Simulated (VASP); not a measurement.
Here is a VASP 6.6.1 calculation.

The input INCAR:

```
PREC = Accurate
ENCUT = 520
EDIFF = 1E-6
ISMEAR = -1
SIGMA = 0.1
LREAL = Auto
LASPH = True
NELM = 100
ALGO = Normal
ISIF = 2
LWAVE = False
LCHARG = False
GGA = CA
NBANDS = 128
```

KPOINTS

```
regular mesh
0
Gamma
  2 2 1
```

File POSCAR:

```
HW6C6
1.0
    5.6815000000      0.0000000000      0.0000000000
   -2.8407500000      4.9203230000      0.0000000000
    0.0000000000      0.0000000000     20.9732750000
W C H
12 12 2
Direct
    0.0000000000      0.0000000000      0.0476797257
   -0.0014489603      0.0047761092      0.1843059799
   -0.0072979761     -0.0173769080      0.3208034987
   -0.0000004879      0.5000078247      0.0476797257
   -0.0050598151      0.4916140668      0.1842106204
   -0.0145270234      0.4827122122      0.3165218594
    0.5000088005      0.0000000000      0.0476797257
    0.5099197195      0.0042273647      0.1856600841
    0.4903331272     -0.0216042727      0.3220336357
    0.5000083126      0.5000078247      0.0476797257
    0.5016792856      0.4988087164      0.1848113850
    0.5021990035      0.5001297679      0.3207319791
    0.3333424250      0.1666760495      0.1141786392
    0.3355883317      0.1824676957      0.2571415289
    0.2489247504      0.0954205649      0.4006908792
    0.3333317752      0.6666635503      0.1141786392
    0.3213841345      0.6795895310      0.2544380885
    0.2764981211      0.6298773475      0.4397834864
    0.8333336245      0.1666760495      0.1141786392
    0.8288749577      0.1533232676      0.2537610364
    1.2013351879      0.8477288991      0.4114045136
    0.8333405757      0.6666635503      0.1141786392
    0.8179668514      0.6704844377      0.2477295511
    0.8695956257      0.6842233731      0.3938679105
   -3.7890083479      1.2181110874      0.5545247464
   -2.9742237818      2.6610041658     -0.4145799833
```

Potentials or basis: VASP PAW LDA potentials, release 64 (W_sv, C, H).

Launch:

```bash
$ cat potpaw_LDA.64/W_sv/POTCAR potpaw_LDA.64/C/POTCAR potpaw_LDA.64/H/POTCAR > POTCAR
$ mpirun -np 1 vasp_std > vasp.out
```

Question: What does it give for the largest force?

Answer: 6.291 eV/Å.

Question: Estimate the band gap on the k mesh.

Answer: Zero (bands 109 and 110 overlap by 0.33 eV).

Forces in eV/Å, atoms in the order of the input:
```
W    0.041  0.028  1.304
W    1.113 -0.604 -0.551
W   -0.886  1.686 -0.506
W   -0.028  0.149  1.189
W    0.011  1.582 -0.551
W    0.537  0.928  2.342
W   -0.119 -0.013  1.324
W   -2.223 -1.055 -0.773
W   -0.748  1.184  0.414
W    0.013  0.029  1.344
W   -1.320 -0.064 -0.950
W   -0.037 -0.560  3.308
C    0.294 -0.070 -0.110
C    0.687 -1.634 -1.365
C    0.372  4.117 -2.620
C    0.137  0.004  0.027
C    0.997 -1.274 -1.060
C   -2.491  2.566 -3.412
C    0.076 -0.208 -0.406
C   -0.621  0.514 -0.355
C    1.843 -5.454  2.537
C    0.087 -0.129 -0.221
C    1.830 -0.604  1.866
C    0.399 -1.188 -2.422
H    0.047 -0.545 -0.010
H   -0.010  0.615 -0.342
```

Caveat: the k points lie up to 0.64 Å⁻¹ apart; there is no dipole correction, which matters where the two faces differ; spin-orbit coupling is left out, which moves the levels of the heavy elements.

Timing: the LDA single point behind this (26 atoms in its input) needed 9 min of wall time on one MPI rank of AMD EPYC 9R45 (Zen 5). The host was shared with other jobs.
